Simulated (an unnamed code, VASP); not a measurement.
**One calculation of Na3WClO4, two programs**

```
Na W Cl O
1.0
     7.44215    0.00000    0.00000
     0.00000    7.44215    0.00000
     0.00000    0.00000    5.30585
Na W Cl O
6 2 2 8
Direct
  0.50000 0.00000 0.35579
  0.00000 0.50000 0.64421
  0.75000 0.25000 0.00000
  0.25000 0.25000 0.00000
  0.25000 0.75000 0.00000
  0.75000 0.75000 0.00000
  0.00000 0.00000 0.50000
  0.50000 0.50000 0.50000
  0.50000 0.00000 0.83898
  0.00000 0.50000 0.16102
  0.80806 0.00000 0.29638
  0.50000 0.30806 0.29638
  0.19194 0.00000 0.29638
  0.50000 0.69194 0.29638
  0.30806 0.50000 0.70362
  0.00000 0.19194 0.70362
  0.69194 0.50000 0.70362
  0.00000 0.80806 0.70362
```

Change from the starting cell: volume scaled by 0.97, ions relaxed.

Alike in both runs: functional PBE; k mesh 3 × 3 × 4; occupations fermi-dirac, width 0.02 eV; no spin polarisation.

The unnamed code relaxed the structure, and its values are those at the end. VASP's run is a single point on that final structure, the one shown.

|  | VASP | unnamed code |
| --- | --- | --- |
| version | VASP 6.6.1 | unnamed code |
| potentials or method | VASP PAW PBE potentials, release 64 (Na_pv, W_sv, Cl, O) | plane-wave PAW, scalar-relativistic |
| plane-wave cutoff (eV) | 520 | 420 |
| valence electrons in the cell | 132 | 144 |

The unnamed code gave:

```
gap on the k mesh at the Fermi level (eV) : 4.71
pressure (GPa)                            : 2.5
rms of the force components (eV/Å)        : 0.004
```

Question: Estimate VASP's values.

Answer: gap on the k mesh at the Fermi level (eV): 4.71; pressure (GPa): 3.4; rms of the force components (eV/Å): 0.157.

One of these differences is far larger than is usual between the two programs; its cause wasn't traced. VASP's potentials hold 132 valence electrons a cell and the unnamed code's 144, so a difference there can come from the potentials and not from the codes. The unnamed code's warnings: stress scf threshold loose.

Spin-orbit coupling is off throughout.

Time and hardware:

|  | unnamed code | VASP |
| --- | --- | --- |
| wall time | 26 s | not given |
| run on | 2 threads | 1 core |
| processor | Arm Neoverse V2 | Intel Xeon Platinum 8375C (Ice Lake) |
| launch command | `dft run input.yaml --threads 2 --pin off --max-ram 5120MiB --backend cpu --events-out ev --progress --plain --runs-dir out` | `mpirun -np 1 vasp_std > vasp.out` |

Each run was timed once on a host shared with other jobs, which can slow it. The unnamed code's time covers its whole relaxation, of 3 steps. The unnamed code was a development build.
